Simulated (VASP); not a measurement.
# Si4Cl (Fd-3m) in VASP: single point with PBE

Aim: the single point of Si4Cl with PBE.

Program: VASP 6.6.1. These are calculated values, not measurements. Logs are shortened: lines on timing, memory, paths and dates and some standing lists are left out, and cuts for length are marked.

### Step 1. The cell of the first run

It takes space group Fd-3m (No. 227, cubic). The conventional cell has a = 9.316 Å, b = 9.316 Å, c = 9.316 Å, α = 90.00°, β = 90.00°, γ = 90.00°. Within 3.4 Å of Si (site symmetry 3m) lie 9 Si at 2.48 to 3.34 Å and 1 Cl at 2.51 Å. Cl (site symmetry -43m) has 4 Si at 2.51 Å within 3.3 Å.

The cell was generated, and may not be a known phase.

### Step 2. Single point, PBE

The input, INCAR:

```
ALGO = Normal
EDIFF = 1E-6
ENCUT = 500
GGA = PE
GGA_COMPAT = False
ISIF = 2
ISMEAR = 0
LASPH = True
LCHARG = False
LREAL = False
LWAVE = False
NBANDS = 34
NELM = 120
PREC = Accurate
SIGMA = 0.2
```

The input, KPOINTS:

```
k-points
0
Gamma
  3 3 3
```

The input, POSCAR:

```
Si4Cl
1.0
    0.0000000000      4.6580128609      4.6580128609
    4.6580128609      0.0000000000      4.6580128609
    4.6580128609      4.6580128609      0.0000000000
Si Cl
8 2
Direct
    0.4056935431      0.4056935431      0.4056935431
    0.4056935431      0.4056935431      0.7829193708
    0.4056935431      0.7829193708      0.4056935431
    0.8443064569      0.8443064569      0.4670806292
    0.8443064569      0.8443064569      0.8443064569
    0.7829193708      0.4056935431      0.4056935431
    0.8443064569      0.4670806292      0.8443064569
    0.4670806292      0.8443064569      0.8443064569
    0.0000000000      0.0000000000      0.0000000000
    0.2500000000      0.2500000000      0.2500000000
```

Potentials or basis: VASP PAW PBE potentials, release 64 (Si, Cl).

Command:

```bash
> cat potpaw_PBE.64/Si/POTCAR potpaw_PBE.64/Cl/POTCAR > POTCAR
> mpirun -np 1 vasp_std > vasp.out
```

OUTCAR:

```text
EDIFF = 1E-6
   ENCUT = 500
   GGA = PE
   ISIF = 2
   ISMEAR = 0
   LASPH = True
   LREAL = False
   NELM = 120
   PREC = Accurate

 ion  position               nearest neighbor table
   1  0.406  0.406  0.406-   2 2.48   3 2.48   6 2.48  10 2.51
   2  0.406  0.406  0.783-   1 2.48   3 2.48   6 2.48  10 2.51
   3  0.406  0.783  0.406-   1 2.48   2 2.48   6 2.48  10 2.51
   4  0.844  0.844  0.467-   5 2.48   7 2.48   8 2.48   9 2.51
   5  0.844  0.844  0.844-   4 2.48   7 2.48   8 2.48   9 2.51
   6  0.783  0.406  0.406-   1 2.48   2 2.48   3 2.48  10 2.51
   7  0.844  0.467  0.844-   4 2.48   5 2.48   8 2.48   9 2.51
   8  0.467  0.844  0.844-   4 2.48   5 2.48   7 2.48   9 2.51
   9  0.000  0.000  0.000-   4 2.51   7 2.51   8 2.51   5 2.51
  10  0.250  0.250  0.250-   2 2.51   3 2.51   6 2.51   1 2.51

  LATTYP: Found a face centered cubic cell.
 ALAT       =     9.3160257218

  Lattice vectors:

 A1 = (   0.0000000000,   4.6580128609,   4.6580128609)
 A2 = (   4.6580128609,   0.0000000000,   4.6580128609)
 A3 = (   4.6580128609,   4.6580128609,   0.0000000000)

Analysis of symmetry for initial positions (statically):
=====================================================================
 Subroutine PRICEL returns:
 Original cell was already a primitive cell.

 Routine SETGRP: Setting up the symmetry group for a
 face centered cubic supercell.

 Subroutine GETGRP returns: Found 48 space group operations
 (whereof 24 operations were pure point group operations)
 out of a pool of 48 trial point group operations.

The static configuration has the point symmetry T_d .
 The point group associated with its full space group is O_h .

Analysis of symmetry for dynamics (positions and initial velocities):
=====================================================================
 Subroutine PRICEL returns:
 Original cell was already a primitive cell.

 Routine SETGRP: Setting up the symmetry group for a
 face centered cubic supercell.

 Subroutine GETGRP returns: Found 48 space group operations
 (whereof 24 operations were pure point group operations)
 out of a pool of 48 trial point group operations.

The dynamic configuration has the point symmetry T_d .
 The point group associated with its full space group is O_h .

 Subroutine INISYM returns: Found 48 space group operations
[... 97 lines left out ...]
   NFREE  =      0    steps in history (QN), initial steepest desc. (CG)
   ISIF   =      2    stress and relaxation
   ISYM   =      2    0-nonsym 1-usesym 2-fastsym
   POTIM  = 0.5000    time-step for ionic-motion
   TEBEG  =    0.0;   TEEND  =   0.0 temperature during run
   PSTRESS=    0.0 pullay stress
   NELECT =      46.0000    total number of electrons
   NUPDOWN=      -1.0000    fix difference up-down
   EMIN   =  10.00;   EMAX   =-10.00  energy-range for DOS
   EFERMI =   0.00;   METHOD = LEGACY
   ISMEAR =     0;   SIGMA  =   0.20  broadening in eV -4-tet -1-fermi 0-gaus
   EFERMI_NEDOS =   21; number of points for ismear=-14 and -15
   IALGO  =     38    algorithm
   IMIX   =      4    mixing-type and parameters
     AMIX     =   0.40;   BMIX     =  1.00
     AMIX_MAG =   1.60;   BMIX_MAG =  1.00
  volume/ion in A,a.u.               =      20.21       136.40
  Fermi-wavevector in a.u.,A,eV,Ry     =   0.999501  1.888784 13.592263  0.999003
  Thomas-Fermi vector in A             =   2.131796
   LORBIT       =      0    0 simple, 1 ext, 2 COOP (PROOUT), +10 PAW based schemes
   GGA     = PE    functional components
   LHFCALC =     F    Hartree Fock is set to
   AEXX    =    0.0000 exact exchange contribution
   IVDW    =     0    specifies the selected vdW correction
   LEPSILON=     F    determine dielectric tensor
   LRPA    =     F    only Hartree local field effects (RPA)
 non-spin polarized calculation
 Gauss-broadening in eV      SIGMA  =   0.20
  energy-cutoff  :      500.00
  volume of cell :      202.13
 maximum number of plane-waves:      5157
   NGX = 25   NGY = 25   NGZ = 25

 number of electron      46.0000005 magnetization

 Free energy of the ion-electron system (eV)
  ---------------------------------------------------
  ext. energy  EPLUGINS =         0.00000000
  ---------------------------------------------------
  free energy    TOTEN  =       -38.72357739 eV

  energy without entropy =      -38.62708461  energy(sigma->0) =      -38.67533100

 E-fermi :   5.8982     XC(G=0):  -9.6535

 val. band max:        5.6012905716   @ k =   0.3333   0.3333   0.0000
 cond. band min:       5.9984446229   @ k =   0.3333   0.0000   0.0000
 fundamental gap:      0.3971540514
 Fermi energy:         5.8982428616

 k-point     1 :       0.0000    0.0000    0.0000
  band No.  band energies     occupation
      1     -11.5615      2.00000
      2     -11.3262      2.00000
      3      -5.8210      2.00000
      4      -4.1400      2.00000
      5      -1.8880      2.00000
      6      -1.8880      2.00000
[... 137 lines left out ...]
     33       9.2486      0.00000
     34       9.7783      0.00000

------------------------ aborting loop because EDIFF is reached ----------------------------------------

  FORCE on cell =-STRESS in cart. coord.  units (eV):
  Direction    XX          YY          ZZ          XY          YZ          ZX
  --------------------------------------------------------------------------------------
  -------------------------------------------------------------------------------------
  Total        0.0602305      0.0602305      0.0602305      0.0000000     -0.0000000     -0.0000000
  in kB        0.4774136      0.4774136      0.4774136      0.0000000     -0.0000000     -0.0000000
  external PRESSURE =       0.4774136 kB  Pullay stress =       0.0000000 kB

 VOLUME and BASIS-vectors are now :
 -----------------------------------------------------------------------------
  energy-cutoff  :      500.00
  volume of cell :      202.13
      direct lattice vectors                 reciprocal lattice vectors
     0.000000000  4.658012861  4.658012861    -0.107341911  0.107341911  0.107341911
     4.658012861  0.000000000  4.658012861     0.107341911 -0.107341911  0.107341911
     4.658012861  4.658012861  0.000000000     0.107341911  0.107341911 -0.107341911

 POSITION                                       TOTAL-FORCE (eV/Angst)
 -----------------------------------------------------------------------------------
      3.77945      3.77945      3.77945        -0.002975     -0.002975     -0.002975
      5.53657      5.53657      3.77945         0.002975      0.002975     -0.002975
      5.53657      3.77945      5.53657         0.002975     -0.002975      0.002975
      6.10846      6.10846      7.86558        -0.002975     -0.002975      0.002975
      7.86558      7.86558      7.86558         0.002975      0.002975      0.002975
      3.77945      5.53657      5.53657        -0.002975      0.002975      0.002975
      6.10846      7.86558      6.10846        -0.002975      0.002975     -0.002975
      7.86558      6.10846      6.10846         0.002975     -0.002975     -0.002975
      0.00000      0.00000      0.00000        -0.000000     -0.000000     -0.000000
      2.32901      2.32901      2.32901        -0.000000     -0.000000     -0.000000
 -----------------------------------------------------------------------------------
    total drift:                               -0.000000     -0.000000     -0.000000

  FREE ENERGIE OF THE ION-ELECTRON SYSTEM (eV)
  ---------------------------------------------------
  free  energy   TOTEN  =       -38.7235773856 eV

  energy  without entropy=      -38.6270846145  energy(sigma->0) =      -38.67533100
```

OSZICAR:

```text
N       E                     dE             d eps       ncg     rms          rms(c)
DAV:   1     0.147445308254E+03    0.14745E+03   -0.17543E+04   272   0.109E+03
DAV:   2    -0.253943759393E+02   -0.17284E+03   -0.16093E+03   340   0.172E+02
DAV:   3    -0.398033102401E+02   -0.14409E+02   -0.13853E+02   344   0.459E+01
DAV:   4    -0.401872093706E+02   -0.38390E+00   -0.38223E+00   328   0.875E+00
DAV:   5    -0.401975793788E+02   -0.10370E-01   -0.10368E-01   338   0.136E+00    0.170E+01
DAV:   6    -0.387539045599E+02    0.14437E+01   -0.32649E+00   378   0.734E+00    0.108E+01
DAV:   7    -0.387307998553E+02    0.23105E-01   -0.10925E+00   342   0.344E+00    0.519E+00
DAV:   8    -0.387287152576E+02    0.20846E-02   -0.14494E-01   304   0.184E+00    0.683E-01
DAV:   9    -0.387233768020E+02    0.53385E-02   -0.28839E-02   336   0.972E-01    0.357E-01
DAV:  10    -0.387235705625E+02   -0.19376E-03   -0.70594E-03   294   0.335E-01    0.296E-01
DAV:  11    -0.387235242939E+02    0.46269E-04   -0.60065E-04   356   0.118E-01    0.931E-02
DAV:  12    -0.387235720559E+02   -0.47762E-04   -0.21603E-04   308   0.650E-02    0.308E-02
DAV:  13    -0.387235814841E+02   -0.94282E-05   -0.20852E-05   356   0.251E-02    0.369E-02
DAV:  14    -0.387235781541E+02    0.33300E-05   -0.40194E-06   300   0.120E-02    0.192E-02
DAV:  15    -0.387235773856E+02    0.76849E-06   -0.31816E-06   236   0.675E-03
   1 F= -.38723577E+02 E0= -.38675331E+02  d E =-.964928E-01
```

stdout:

```text
POSCAR found type information on POSCAR SiCl
 POSCAR found :  2 types and      10 ions
 scaLAPACK will be used
 LDA part: xc-table for (Slater+PW92), standard interpolation
 POSCAR, INCAR and KPOINTS ok, starting setup
 FFT: planning ... GRIDC
 FFT: planning ... GRID_SOFT
 FFT: planning ... GRID
 WAVECAR not read
 entering main loop
```

It took 32 s on 1 thread of Intel Xeon 8481C, shared host; peak memory 0.32 GiB.

Results:

* Free energy: -38.7236 eV
* Pressure: 0.0 GPa
* Largest force: 0.005 eV/Å
* Band gap on the k mesh: zero (bands 23 and 24 overlap by 0.78 eV)

Forces in eV/Å, atoms in the order of the input:
```
Si  -0.003 -0.003 -0.003
Si   0.003  0.003 -0.003
Si   0.003 -0.003  0.003
Si  -0.003 -0.003  0.003
Si   0.003  0.003  0.003
Si  -0.003  0.003  0.003
Si  -0.003  0.003 -0.003
Si   0.003 -0.003 -0.003
Cl   0.000  0.000  0.000
Cl   0.000  0.000  0.000
```

Caveat: the k points lie up to 0.39 Å⁻¹ apart, too coarse for converged energies and pressures of a metal.

The gap in the log of VASP goes by the Fermi energy; the results here count the filled bands.